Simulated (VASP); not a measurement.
# Sc3CoO4 (Immm) in VASP: notebook

The runs below take Sc3CoO4 through single point, with r2SCAN.

Program: VASP 6.6.1. These are calculated values, not measurements. Logs are shortened: lines on timing, memory, paths and dates and some standing lists are left out, and cuts for length are marked.

**1. The cell of the first run**

The structure is orthorhombic, space group Immm (No. 71). The conventional cell has a = 3.467 Å, b = 4.479 Å, c = 12.281 Å, α = 90.00°, β = 90.00°, γ = 90.00°. Within 3.3 Å of Sc (site symmetry mmm) lie 8 O at 2.43 Å and 4 Co at 2.83 Å and 4 Sc at 3.22 Å. Within 3.3 Å of Sc (site symmetry mm2) lie 6 O at 2.41 to 2.42 Å and 2 Co at 2.89 Å and 6 Sc at 3.21 to 3.22 Å. Within 2.9 Å of Co (site symmetry mmm) lie 4 O at 2.14 Å and 8 Sc at 2.83 to 2.89 Å. O (site symmetry m) has 1 O at 1.49 Å within 2.0 Å.

**2. Single point, r2SCAN**

POSCAR

```
Sc3CoO4
1.0
    0.0000000000      4.4789126100      0.0000000000
    3.4673135600      0.0000000000      0.0000000000
    1.7336567800      2.2394558000     -6.1403122400
Sc Co O
3 1 4
Direct
    0.0000000000      0.5000000000      0.0000000000
    0.6880600000      0.6880600000      0.6238800000
    0.3119400000      0.3119400000      0.3761200000
    0.5000000000      0.0000000000      0.0000000000
    0.0413700000      0.8750700000      0.2498600000
    0.7087700000      0.8750700000      0.2498600000
    0.9586300000      0.1249300000      0.7501400000
    0.2912300000      0.1249300000      0.7501400000
```

INCAR.step1

```
SYSTEM = Sc3CoO4
ALGO = Normal ; EDIFF = 1E-4
ENCUT = 520 ; GGA = PE
ISMEAR = 0 ; LASPH = .TRUE.
LCHARG = .FALSE. ; LREAL = .FALSE.
LWAVE = .TRUE. ; NBANDS = 43
NELM = 60 ; PREC = Accurate
SIGMA = 0.0293
```

INCAR.step2

```
SYSTEM = Sc3CoO4
ALGO = Normal ; EDIFF = 1E-7
ENCUT = 520 ; ISIF = 2
ISMEAR = 0 ; ISTART = 1
LASPH = .TRUE. ; LCHARG = .FALSE.
LMIXTAU = .TRUE. ; LREAL = .FALSE.
LWAVE = .FALSE. ; METAGGA = R2SCAN
NBANDS = 43 ; NELM = 60
PREC = Accurate ; SIGMA = 0.0293
```

KPOINTS

```
k-points
0
G
  5 5 5
  0 0 0
```

Potentials or basis: VASP PAW PBE potentials, release 64 (Sc_sv, Co, O).

Started as:

```
$ cat potpaw_PBE.64/Sc_sv/POTCAR potpaw_PBE.64/Co/POTCAR potpaw_PBE.64/O/POTCAR > POTCAR
$ cp INCAR.step1 INCAR
$ mpirun -np 1 vasp_std > vasp.out
$ cp INCAR.step2 INCAR
$ mpirun -np 1 vasp_std > vasp.out
```

OUTCAR:

```text
SYSTEM = Sc3CoO4
   EDIFF = 1E-7
   ENCUT = 520
   ISIF = 2
   ISMEAR = 0
   ISTART = 1
   LASPH = .TRUE.
   LREAL = .FALSE.
   METAGGA = R2SCAN
   NELM = 60
   PREC = Accurate

 ion  position               nearest neighbor table
   1  0.000  0.500  0.000-   7 2.43   5 2.43   7 2.43   5 2.43   8 2.43   8 2.43   6 2.43   6 2.43
                             4 2.83   4 2.83   4 2.83   4 2.83   2 3.22   3 3.22   2 3.22   3 3.22
   2  0.688  0.688  0.624-   6 2.41   5 2.41   7 2.42   7 2.42   8 2.42   8 2.42   4 2.89   4 2.89
                             3 3.21   3 3.21   3 3.21   3 3.21   1 3.22   1 3.22
   3  0.312  0.312  0.376-   8 2.41   7 2.41   5 2.42   5 2.42   6 2.42   6 2.42   4 2.89   4 2.89
                             2 3.21   2 3.21   2 3.21   2 3.21   1 3.22   1 3.22
   4  0.500  0.000  0.000-   6 2.14   8 2.14   7 2.14   5 2.14   1 2.83   1 2.83   1 2.83   1 2.83
                             2 2.89   3 2.89   2 2.89   3 2.89
   5  0.041  0.875  0.250-   6 1.49   4 2.14   2 2.41   3 2.42   3 2.42   1 2.43   1 2.43
   6  0.709  0.875  0.250-   5 1.49   4 2.14   2 2.41   3 2.42   3 2.42   1 2.43   1 2.43
   7  0.959  0.125  0.750-   8 1.49   4 2.14   3 2.41   2 2.42   2 2.42   1 2.43   1 2.43
   8  0.291  0.125  0.750-   7 1.49   4 2.14   3 2.41   2 2.42   2 2.42   1 2.43   1 2.43

  LATTYP: Found a body centered orthorhombic cell.
 ALAT       =     3.4673135600
 B/A-ratio  =     1.2917529760
 C/A-ratio  =     3.5418269122

  Lattice vectors:

 A1 = (  -1.7336567800,   2.2394568100,   6.1403122400)
 A2 = (   1.7336567800,  -2.2394558000,   6.1403122400)
 A3 = (   1.7336567800,   2.2394558000,  -6.1403122400)

Analysis of symmetry for initial positions (statically):
=====================================================================
 Subroutine PRICEL returns:
 Original cell was already a primitive cell.

 Routine SETGRP: Setting up the symmetry group for a
 body centered orthorhombic supercell.

 Subroutine GETGRP returns: Found  8 space group operations
 (whereof  8 operations were pure point group operations)
 out of a pool of  8 trial point group operations.

The static configuration has the point symmetry D_2h.

Analysis of symmetry for dynamics (positions and initial velocities):
=====================================================================
 Subroutine PRICEL returns:
 Original cell was already a primitive cell.

 Routine SETGRP: Setting up the symmetry group for a
 body centered orthorhombic supercell.

 Subroutine GETGRP returns: Found  8 space group operations
 (whereof  8 operations were pure point group operations)
 out of a pool of  8 trial point group operations.

The dynamic configuration has the point symmetry D_2h.

 Subroutine INISYM returns: Found  8 space group operations
[... 119 lines left out ...]
   PSTRESS=    0.0 pullay stress
   NELECT =      66.0000    total number of electrons
   NUPDOWN=      -1.0000    fix difference up-down
   EMIN   =  10.00;   EMAX   =-10.00  energy-range for DOS
   EFERMI =   0.00;   METHOD = LEGACY
   ISMEAR =     0;   SIGMA  =   0.03  broadening in eV -4-tet -1-fermi 0-gaus
   EFERMI_NEDOS =   21; number of points for ismear=-14 and -15
   IALGO  =     38    algorithm
   IMIX   =      4    mixing-type and parameters
     AMIX     =   0.40;   BMIX     =  1.00
     AMIX_MAG =   1.60;   BMIX_MAG =  1.00
  volume/ion in A,a.u.               =      11.92        80.44
  Fermi-wavevector in a.u.,A,eV,Ry     =   1.448118  2.736547 28.532057  2.097047
  Thomas-Fermi vector in A             =   2.565996
   LORBIT       =      0    0 simple, 1 ext, 2 COOP (PROOUT), +10 PAW based schemes
   METAGGA = R2SCAN    functional components
   LHFCALC =     F    Hartree Fock is set to
   AEXX    =    0.0000 exact exchange contribution
   IVDW    =     0    specifies the selected vdW correction
   LEPSILON=     F    determine dielectric tensor
   LRPA    =     F    only Hartree local field effects (RPA)
 non-spin polarized calculation
 Gauss-broadening in eV      SIGMA  =   0.03
  energy-cutoff  :      520.00
  volume of cell :       95.36
 maximum number of plane-waves:      2613
 NGX is ok and might be reduce to    36
   NGX = 17   NGY = 13   NGZ = 25

 number of electron      65.9999993 magnetization

 Free energy of the ion-electron system (eV)
  ---------------------------------------------------
  ext. energy  EPLUGINS =         0.00000000
  ---------------------------------------------------
  free energy    TOTEN  =       -78.75478356 eV

  energy without entropy =      -78.75162925  energy(sigma->0) =      -78.75320640

 E-fermi :   7.4433     XC(G=0): -12.2491

 val. band max:        7.4418293273   @ k =  -0.2000  -0.4000   0.2000
 cond. band min:       7.4433608907   @ k =  -0.4000   0.2000  -0.0000
 fundamental gap:      0.0015315634
 Fermi energy:         7.4432871654

 k-point     1 :       0.0000    0.0000    0.0000
  band No.  band energies     occupation
      1     -45.7591      2.00000
      2     -45.0590      2.00000
      3     -45.0087      2.00000
      4     -23.6198      2.00000
      5     -23.4312      2.00000
      6     -23.3620      2.00000
[... 1093 lines left out ...]
     42       9.6554      0.00000
     43       9.7002      0.00000

 [... further k-points ...]

------------------------ aborting loop because EDIFF is reached ----------------------------------------

  FORCE on cell =-STRESS in cart. coord.  units (eV):
  Direction    XX          YY          ZZ          XY          YZ          ZX
  --------------------------------------------------------------------------------------
  -------------------------------------------------------------------------------------
  Total      -11.5704267     26.7913327     -9.1410881     -0.0000000     -0.0000008      0.0000000
  in kB     -194.4033718    450.1411713   -153.5862423     -0.0000000     -0.0000126      0.0000000
  external PRESSURE =      34.0505191 kB  Pullay stress =       0.0000000 kB

 VOLUME and BASIS-vectors are now :
 -----------------------------------------------------------------------------
  energy-cutoff  :      520.00
  volume of cell :       95.36
      direct lattice vectors                 reciprocal lattice vectors
     0.000000000  4.478912610  0.000000000     0.000000000  0.223268478  0.081429065
     3.467313560  0.000000000  0.000000000     0.288407720  0.000000000  0.081429084
     1.733656780  2.239455800 -6.140312240     0.000000000  0.000000000 -0.162858168

 POSITION                                       TOTAL-FORCE (eV/Angst)
 -----------------------------------------------------------------------------------
      1.73366      0.00000      0.00000         0.000000      0.000000     -0.000000
      3.46731      4.47891     -3.83082        -0.000000     -0.000000     -0.168934
      1.73366      2.23946     -2.30949         0.000000      0.000000      0.168934
      0.00000      2.23946      0.00000        -0.000000      0.000000     -0.000000
      3.46731      0.74484     -1.53422        -0.000000      9.202823     -0.228374
      3.46731      3.73407     -1.53422        -0.000000     -9.202823     -0.228374
      1.73366      5.97353     -4.60609         0.000000     -9.202823      0.228374
      1.73366      2.98430     -4.60609         0.000000      9.202823      0.228374
 -----------------------------------------------------------------------------------
    total drift:                                0.000000      0.000000     -0.000000

  FREE ENERGIE OF THE ION-ELECTRON SYSTEM (eV)
  ---------------------------------------------------
  free  energy   TOTEN  =       -78.7547835560 eV

  energy  without entropy=      -78.7516292474  energy(sigma->0) =      -78.75320640
```

OUTCAR.step1:

```text
SYSTEM = Sc3CoO4
   EDIFF = 1E-4
   ENCUT = 520
   GGA = PE
   ISMEAR = 0
   LASPH = .TRUE.
   LREAL = .FALSE.
   NELM = 60
[... 1353 lines left out ...]
      3.46731      3.73407     -1.53422        -0.000000     -8.803852     -0.361629
      1.73366      5.97353     -4.60609         0.000000     -8.803852      0.361629
      1.73366      2.98430     -4.60609         0.000000      8.803852      0.361629
 -----------------------------------------------------------------------------------
    total drift:                                0.000000      0.000000     -0.000000

  FREE ENERGIE OF THE ION-ELECTRON SYSTEM (eV)
  ---------------------------------------------------
  free  energy   TOTEN  =       -52.7746836149 eV

  energy  without entropy=      -52.7719602643  energy(sigma->0) =      -52.77332194
```

It took 15 min on 1 thread of Intel Xeon 8259CL, shared host; peak memory 0.3 GiB.

What came out:

```
Free energy            : -78.7548 eV
Pressure               : 3.4 GPa
Largest force          : 9.206 eV/Å
Band gap on the k mesh : zero (bands 33 and 34 overlap by 0.24 eV)
```

Forces in eV/Å, atoms in the order of the input:
```
Sc   0.000  0.000  0.000
Sc   0.000  0.000 -0.169
Sc   0.000  0.000  0.169
Co   0.000  0.000  0.000
O    0.000  9.203 -0.228
O    0.000 -9.203 -0.228
O    0.000 -9.203  0.228
O    0.000  9.203  0.228
```

Stress tensor (GPa, compression positive):
```
-19.44   0.00   0.00
  0.00  45.01   0.00
  0.00   0.00 -15.36
```

Levels at points of the mesh, in eV from the Fermi level:
```
           k point  band 31  band 32  band 33  band 34  band 35  band 36
(0.00, 0.00, 0.00)    -1.11    -0.65    -0.63     0.32     0.40     0.76
```

Caveat: the k points lie up to 0.38 Å⁻¹ apart; the PAW data sets were made with another functional, which shifts forces and pressure a little; the run has no spin polarisation; semilocal functionals often make such compounds metallic where correlation or magnetic order opens a gap, which also shifts bond lengths.

**3. Single point, r2SCAN**

POSCAR is that of step 2.

INCAR.step1

```
PREC = Accurate ; ENCUT = 520
ISMEAR = 0 ; SIGMA = 0.0293
LREAL = F ; LASPH = T
NELM = 80 ; NBANDS = 43
GGA = PE ; ALGO = Normal
EDIFF = 1E-4 ; LWAVE = T
LCHARG = F
```

INCAR.step2

```
PREC = Accurate ; ENCUT = 520
EDIFF = 1E-7 ; ISMEAR = 0
SIGMA = 0.0293 ; LREAL = F
LASPH = T ; NELM = 80
ALGO = Normal ; ISIF = 2
LWAVE = F ; LCHARG = T
METAGGA = R2SCAN ; LMIXTAU = T
LELF = T ; LVHAR = T
NBANDS = 43 ; ISTART = 1
```

KPOINTS

```
Automatic mesh
0
Gamma
  5 5 5
```

Potentials or basis: VASP PAW PBE potentials, release 64 (Sc_sv, Co, O).

Started as:

```
$ cat potpaw_PBE.64/Sc_sv/POTCAR potpaw_PBE.64/Co/POTCAR potpaw_PBE.64/O/POTCAR > POTCAR
$ cp INCAR.step1 INCAR
$ mpirun -np 1 vasp_std > vasp.out
$ cp INCAR.step2 INCAR
$ mpirun -np 1 vasp_std > vasp.out
```

OUTCAR:

```text
PREC = Accurate
   ENCUT = 520
   EDIFF = 1E-7
   ISMEAR = 0
   LREAL = F
   LASPH = T
   NELM = 80
   ISIF = 2
   METAGGA = R2SCAN
   ISTART = 1

 ion  position               nearest neighbor table
   1  0.000  0.500  0.000-   7 2.43   5 2.43   7 2.43   5 2.43   8 2.43   8 2.43   6 2.43   6 2.43
                             4 2.83   4 2.83   4 2.83   4 2.83   2 3.22   3 3.22   2 3.22   3 3.22
   2  0.688  0.688  0.624-   6 2.41   5 2.41   7 2.42   7 2.42   8 2.42   8 2.42   4 2.89   4 2.89
                             3 3.21   3 3.21   3 3.21   3 3.21   1 3.22   1 3.22
   3  0.312  0.312  0.376-   8 2.41   7 2.41   5 2.42   5 2.42   6 2.42   6 2.42   4 2.89   4 2.89
                             2 3.21   2 3.21   2 3.21   2 3.21   1 3.22   1 3.22
[... 1326 lines left out ...]
  external PRESSURE =      34.0505191 kB  Pullay stress =       0.0000000 kB

 VOLUME and BASIS-vectors are now :
 -----------------------------------------------------------------------------
  energy-cutoff  :      520.00
  volume of cell :       95.36
      direct lattice vectors                 reciprocal lattice vectors
     0.000000000  4.478912610  0.000000000     0.000000000  0.223268478  0.081429065
     3.467313560  0.000000000  0.000000000     0.288407720  0.000000000  0.081429084
     1.733656780  2.239455800 -6.140312240     0.000000000  0.000000000 -0.162858168

 POSITION                                       TOTAL-FORCE (eV/Angst)
 -----------------------------------------------------------------------------------
      1.73366      0.00000      0.00000         0.000000      0.000000     -0.000000
      3.46731      4.47891     -3.83082        -0.000000     -0.000000     -0.168934
      1.73366      2.23946     -2.30949         0.000000      0.000000      0.168934
      0.00000      2.23946      0.00000        -0.000000      0.000000     -0.000000
      3.46731      0.74484     -1.53422        -0.000000      9.202823     -0.228374
      3.46731      3.73407     -1.53422        -0.000000     -9.202823     -0.228374
      1.73366      5.97353     -4.60609         0.000000     -9.202823      0.228374
      1.73366      2.98430     -4.60609         0.000000      9.202823      0.228374
 -----------------------------------------------------------------------------------
    total drift:                                0.000000      0.000000     -0.000000

  FREE ENERGIE OF THE ION-ELECTRON SYSTEM (eV)
  ---------------------------------------------------
  free  energy   TOTEN  =       -78.7547835560 eV

  energy  without entropy=      -78.7516292474  energy(sigma->0) =      -78.75320640
```

OSZICAR.step1:

```text
N       E                     dE             d eps       ncg     rms          rms(c)
DAV:   1     0.111679703954E+04    0.11168E+04   -0.30552E+04  2322   0.178E+03
DAV:   2     0.124735295811E+03   -0.99206E+03   -0.96920E+03  2538   0.643E+02
DAV:   3    -0.444585856738E+02   -0.16919E+03   -0.16300E+03  3907   0.262E+02
DAV:   4    -0.615259396537E+02   -0.17067E+02   -0.16118E+02  3929   0.800E+01
DAV:   5    -0.628945703212E+02   -0.13686E+01   -0.12089E+01  3892   0.194E+01    0.217E+01
DAV:   6    -0.573691019946E+02    0.55255E+01   -0.99393E+01  4164   0.668E+01    0.174E+01
DAV:   7    -0.551507011688E+02    0.22184E+01   -0.27578E+01  4126   0.451E+01    0.216E+01
DAV:   8    -0.533431161446E+02    0.18076E+01   -0.15510E+01  4214   0.223E+01    0.888E+00
DAV:   9    -0.528907468219E+02    0.45237E+00   -0.16732E+00  3780   0.960E+00    0.302E+00
DAV:  10    -0.528508758677E+02    0.39871E-01   -0.12903E+00  3820   0.830E+00    0.397E+00
DAV:  11    -0.527849089783E+02    0.65967E-01   -0.58384E-01  3745   0.409E+00    0.983E-01
DAV:  12    -0.527757482764E+02    0.91607E-02   -0.41363E-02  3900   0.116E+00    0.401E-01
DAV:  13    -0.527747672577E+02    0.98102E-03   -0.52541E-03  4036   0.562E-01    0.104E-01
DAV:  14    -0.527746836149E+02    0.83643E-04   -0.96744E-04  3268   0.269E-01
   1 F= -.52774684E+02 E0= -.52773322E+02  d E =-.272335E-02
```

Wall time 18 min (1 thread of Intel Xeon 8259CL, shared host); peak memory 0.3 GiB.

Results:

```
Free energy            : -78.7548 eV
Pressure               : 3.4 GPa
Largest force          : 9.206 eV/Å
Band gap on the k mesh : zero (bands 33 and 34 overlap by 0.24 eV)
```

Forces on the atoms (eV/Å):
```
Sc   0.000  0.000  0.000
Sc   0.000  0.000 -0.169
Sc   0.000  0.000  0.169
Co   0.000  0.000  0.000
O    0.000  9.203 -0.228
O    0.000 -9.203 -0.228
O    0.000 -9.203  0.228
O    0.000  9.203  0.228
```

Stress tensor (GPa, compression positive):
```
-19.44   0.00   0.00
  0.00  45.01   0.00
  0.00   0.00 -15.36
```

Caveat: the k points lie up to 0.38 Å⁻¹ apart; the PAW data sets were made with another functional, which shifts forces and pressure a little; the run has no spin polarisation; semilocal functionals often make such compounds metallic where correlation or magnetic order opens a gap, which also shifts bond lengths.
